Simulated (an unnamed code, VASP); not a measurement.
**One calculation of GaSb, two programs**

```
CELL_PARAMETERS angstrom
1.60533 -3.86010 0.00000
1.60533 3.86010 0.00000
0.00000 0.00000 7.78294
ATOMIC_POSITIONS crystal
Ga 0.00000 0.00000 0.50000
Ga 0.00000 0.00000 0.00000
Sb 0.72541 0.27459 0.25000
Sb 0.27459 0.72541 0.75000
```

Change from the starting cell: species swapped into the AsRu type (Pnma, No. 62).

Alike in both runs: functional PBE; k mesh 12 × 12 × 6; occupations gaussian, width 0.1 eV; no spin polarisation.

The unnamed code relaxed the structure, and its values are those at the end. VASP's run is a single point on that final structure, the one shown.

```csv
,VASP,unnamed code
version,VASP 6.6.1,unnamed code
potentials or method,"VASP PAW PBE potentials, release 64 (Ga_d, Sb)","scalar-relativistic, plane waves, PAW"
plane-wave cutoff (eV),500,420
valence electrons in the cell,36,56
```

```csv
,VASP,unnamed code,unnamed code less VASP
gap on the k mesh at the Fermi level (eV),none,none,-
pressure (GPa),0.0,0.0,+0.01
```

A gap of «none» marks a metal or a gap that the smearing closes. VASP's potentials hold 36 valence electrons a cell and the unnamed code's 56, so a difference there can come from the potentials and not from the codes.

Neither program's run includes spin-orbit coupling.

How long it took:

- unnamed code: 125 s of wall time on 1 thread of an Intel Xeon 6975P-C (Granite Rapids), started by `dft run input.yaml --threads 1 --pin off --max-ram 2560MiB --backend cpu --events-out ev --progress --plain --runs-dir out`.

Each run was timed once on a shared host, so it is rough. The unnamed code's time covers its whole relaxation, of 7 steps. The unnamed code was a development build. These times show the scale of the cost.
